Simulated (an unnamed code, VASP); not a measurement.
SnPb3O4 in VASP and in the unnamed code

```
Sn Pb O
1.0
     3.96304    0.00000    0.00000
     0.00000    3.96304    0.00000
     0.00000    0.00000   10.01529
Sn Pb O
1 3 4
Cartesian
  0.0000 0.0000 1.1773
  0.0000 0.0000 6.1849
  1.9815 1.9815 3.8303
  1.9815 1.9815 8.8380
  0.0000 1.9815 0.0000
  0.0000 1.9815 5.0076
  1.9815 0.0000 0.0000
  1.9815 0.0000 5.0076
```

Alike in both runs: task single point; functional PBE; k mesh 4 × 4 × 2; occupations gaussian, width 0.1 eV; no spin polarisation.

|  | VASP | unnamed code |
| --- | --- | --- |
| version | VASP 6.6.1 | unnamed code |
| potentials or method | VASP PAW PBE potentials, release 64 (Sn_d, Pb_d, O) | scalar-relativistic, plane waves, PAW |
| plane-wave cutoff (eV) | 520 | 420 |
| valence electrons in the cell | 80 | 80 |

The unnamed code gave:

```
gap on the k mesh at the Fermi level (eV)                     : 1.05
least direct gap on the mesh (eV)                             : 1.92
pressure (GPa)                                                : 3.2
traceless stress, the component that is largest in VASP (GPa) : -0.22
rms of the force components (eV/Å)                            : 0.367
```

Estimate VASP's values.

gap on the k mesh at the Fermi level (eV): 1.06; least direct gap on the mesh (eV): 1.90; pressure (GPa): 3.2; traceless stress, the component that is largest in VASP (GPa): -0.23; rms of the force components (eV/Å): 0.371.

Atom by atom the forces differ by 0.020 eV/Å (rms over components).

Spin-orbit coupling is off throughout.

How long it took:

- unnamed code: 4.7 s of wall time on 1 thread of an Intel Xeon 6975P-C (Granite Rapids), started by `dft run input.yaml --threads 1 --pin off --max-ram 2560MiB --backend cpu --events-out ev --progress --plain --runs-dir out`.

Each run was timed once on a host shared with other jobs, which can slow it. A run may also have computed things that aren't shown. The unnamed code was a development build. These times show the scale of the cost.
